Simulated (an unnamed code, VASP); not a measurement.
**Two plane-wave programs on Cs**

```xyz
2
Lattice="5.3922 0.0000 0.0000 -2.6961 4.6698 0.0000 0.0000 0.0000 9.8659" Properties=species:S:1:pos:R:3 pbc="T T T"
Cs    0.0000    3.1132    2.4665
Cs    2.6961    1.5566    7.3994
```

Alike in both runs: task single point; functional r2SCAN; k mesh 6 × 6 × 2; occupations gaussian, width 0.15 eV; no spin polarisation.

|  | VASP | unnamed code |
| --- | --- | --- |
| version | VASP 6.6.1 | unnamed code |
| potentials or method | VASP PAW PBE potentials, release 64 (Cs_sv) | scalar-relativistic, plane waves, PAW |
| plane-wave cutoff (eV) | 520 | 500 |
| valence electrons in the cell | 18 | 18 |

```tsv
	VASP	unnamed code	unnamed code less VASP
gap on the k mesh at the Fermi level (eV)	none	none	-
pressure (GPa)	0.0	0.0	0.00
traceless stress, the component that is largest in VASP (GPa)	-0.36	-0.36	0.000
```

VASP's potentials were made for PBE, not for r2SCAN. A gap of «none» marks a metal or a gap that the smearing closes. The functional is the same, so the differences come from potentials, cutoffs and numerics.

Neither program's run includes spin-orbit coupling.

Time and hardware:

|  | VASP | unnamed code |
| --- | --- | --- |
| wall time | not given | 17 s |
| run on | 1 core | 1 thread |
| processor | Intel Xeon 6975P-C (Granite Rapids) | Arm Neoverse N1 |
| launch command | `mpirun -np 1 vasp_std > vasp.out` | `dft run input.yaml --threads 1 --pin off --max-ram 1536MiB --backend cpu --events-out ev --progress --plain --runs-dir out` |

Each time is that of a single run on a shared host, so it is rough. A time includes anything else that the run computed. The unnamed code was a development build. These times show the scale of the cost.
